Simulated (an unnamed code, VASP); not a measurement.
One calculation of KB3H8, two programs

```
K B H
1.0
     3.81879   -4.04045    0.00000
     3.81879    4.04045    0.00000
     0.00000    0.00000    8.15336
K B H
2 6 16
Direct
  0.65980 0.34020 0.75000
  0.34020 0.65980 0.25000
  0.27935 0.72065 0.63979
  0.72065 0.27935 0.13979
  0.72065 0.27935 0.36021
  0.27935 0.72065 0.86021
  0.08968 0.91032 0.75000
  0.91032 0.08968 0.25000
  0.20548 0.52559 0.58825
  0.79452 0.47441 0.08825
  0.52559 0.20548 0.41175
  0.47441 0.79452 0.91175
  0.79452 0.47441 0.41175
  0.20548 0.52559 0.91175
  0.47441 0.79452 0.58825
  0.52559 0.20548 0.08825
  0.13625 0.86375 0.57637
  0.86375 0.13625 0.07637
  0.86375 0.13625 0.42363
  0.13625 0.86375 0.92363
  0.87530 0.85793 0.75000
  0.12470 0.14207 0.25000
  0.85793 0.87530 0.25000
  0.14207 0.12470 0.75000
```

Alike in both runs: functional PBE; k mesh 4 × 4 × 4; occupations fermi-dirac, width 0.02 eV; no spin polarisation.

The unnamed code relaxed the structure, and its values are those at the end. VASP's run is a single point on that final structure, the one shown.

|  | VASP | unnamed code |
| --- | --- | --- |
| version | VASP 6.6.1 | unnamed code |
| potentials or method | VASP PAW PBE potentials, release 64 (K_sv, B, H) | PAW plane waves |
| plane-wave cutoff (eV) | 520 | 420 |
| valence electrons in the cell | 52 | 52 |

The unnamed code gave:

```
gap on the k mesh at the Fermi level (eV) : 5.76
pressure (GPa)                            : 0.0
rms of the force components (eV/Å)        : 0.002
```

**Question.** What did VASP give for the same quantities?

**Answer.** gap on the k mesh at the Fermi level (eV): 5.76; pressure (GPa): -0.1; rms of the force components (eV/Å): 0.009.

Run times:

|  | unnamed code | VASP |
| --- | --- | --- |
| wall time | 12 s | not given |
| run on | 6 threads | 1 core |
| processor | Intel Xeon 6975P-C (Granite Rapids) | AMD EPYC 9R45 (Zen 5) |
| launch command | `dft run input.yaml --threads 6 --pin off --max-ram 14336MiB --backend cpu --events-out ev --progress --plain --runs-dir out` | `mpirun -np 1 vasp_std > vasp.out` |

Each time is that of a single run on a shared host, so it is rough. The unnamed code's time covers its whole relaxation, of 7 steps. The unnamed code was a development build.
